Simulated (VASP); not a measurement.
The system is BiB2Ir3.

```xyz
6
Lattice="2.7413 4.7480 0.0000 -2.7413 4.7480 0.0000 0.0000 0.0000 3.0452" Properties=species:S:1:pos:R:3 pbc="T T T"
Ir    0.0000    4.7480    1.5226
Ir    1.3706    2.3740    1.5226
Ir   -1.3706    2.3740    1.5226
B    -0.0003    3.1655    0.0000
B    -0.0003    6.3305    0.0000
Bi    0.0000    0.0000    0.0000
```

Base run:

* Program: VASP 6.6.1
* Functional: PBE
* Potentials or basis: VASP PAW PBE potentials, release 64 (Ir, B, Bi_d)
* Cutoff: 500 eV
* k mesh: 4 × 4 × 6
* Occupations: gaussian, width 0.001 eV
* Spin: no spin polarisation

Its results: band gap on the k mesh zero (bands 24 and 25 overlap by 0.74 eV); pressure 14.6 GPa.

Q: The run is repeated on the same cell with these changes: occupations from gaussian, width 0.001 eV to fermi-dirac, width 0.1 eV. What comes out?

A: Band gap on the k mesh zero (bands 24 and 25 overlap by 0.72 eV); pressure 15.2 GPa.

Caveats: spin-orbit coupling is left out, which moves the levels of the heavy elements; the stress differs along the axes, from 1 to 21 GPa (at least some runs); the stress differs along the axes, from 4 to 21 GPa (at least some runs).

Run times: of two timed runs behind this (PBE single point; inputs of 6 atoms), the shorter needed 69 s of wall time and the longer 2.5 min, on one MPI rank of Intel Xeon 8481C. Launch command: `mpirun -np 1 vasp_std > vasp.out`. The hosts were shared with other jobs.
